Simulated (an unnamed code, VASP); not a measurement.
# One calculation of AgO, two programs

File INCAR:

```
SYSTEM = AgO
PREC = Accurate
ENCUT = 520
EDIFF = 1E-6
ISMEAR = 0
SIGMA = 0.15
LREAL = .False.
LASPH = .True.
NELM = 60
ALGO = Normal
ISIF = 2
LWAVE = .False.
LCHARG = .False.
GGA = PS
NBANDS = 16
```

The input KPOINTS:

```
Automatic mesh
0
Gamma
  18 18 18
  0 0 0
```

File POSCAR:

```
AgO
1.0
    0.0000000000      2.2876000000      2.4080000000
    2.2876000000      0.0000000000      2.4080000000
    2.2876000000      2.2876000000      0.0000000000
Ag O
1 1
Direct
    0.0000000000      0.0000000000      0.0000000000
    0.7500000000      0.7500000000      0.7500000000
```

Input for the unnamed code:

```yaml
crystal:
  lattice:
    - [0.0, 2.2876, 2.408]
    - [2.2876, 0.0, 2.408]
    - [2.2876, 2.2876, 0.0]
  atoms:
    - { symbol: Ag, position: [0.0, 0.0, 0.0] }
    - { symbol: O, position: [0.75, 0.75, 0.75] }
basis:
  ecutwfc: 420
kpoints:
  mp_grid: { grid: [18, 18, 18] }
hamiltonian:
  xc: pbesol
scf:
  occupations: { method: gaussian, width: 0.15 }
output:
  forces: true
  stress: true
  eigenvalues: true
```

Change from the starting cell: strain -0.050 along x and y, +0.000 along z, atoms carried along.

Alike in both runs: task single point; functional PBEsol; k mesh 18 × 18 × 18; occupations gaussian, width 0.15 eV; no spin polarisation.

|  | VASP | unnamed code |
| --- | --- | --- |
| version | VASP 6.6.1 | unnamed code |
| potentials or method | VASP PAW PBE potentials, release 64 (Ag, O) | scalar-relativistic, plane waves, PAW |
| plane-wave cutoff (eV) | 520 | 420 |
| valence electrons in the cell | 17 | 25 |

The unnamed code gave:

| Quantity | Value |
| --- | --- |
| gap on the k mesh at the Fermi level (eV) | none |
| pressure (GPa) | 31.5 |
| traceless stress, the component that is largest in VASP (GPa) | 2.34 |

**Question.** Estimate VASP's values.

**Answer.** gap on the k mesh at the Fermi level (eV): none; pressure (GPa): 31.2; traceless stress, the component that is largest in VASP (GPa): 2.33.

VASP's potentials were made for PBE, not for PBEsol. A gap of «none» marks a metal or a gap that the smearing closes. Both programs put the cell under a high pressure, so it lies far from rest at this level. VASP's potentials hold 17 valence electrons a cell and the unnamed code's 25, so a difference there can come from the potentials and not from the codes.

Cost of the runs:

- unnamed code: 18 s of wall time on 1 thread of an Arm Neoverse V1, started by `dft run input.yaml --threads 1 --pin off --max-ram 2560MiB --backend cpu --events-out ev --progress --plain --runs-dir out`.

Each run was timed once on a shared host, so it is rough. A time includes anything else that the run computed. The unnamed code was a development build. These times show the scale of the cost.
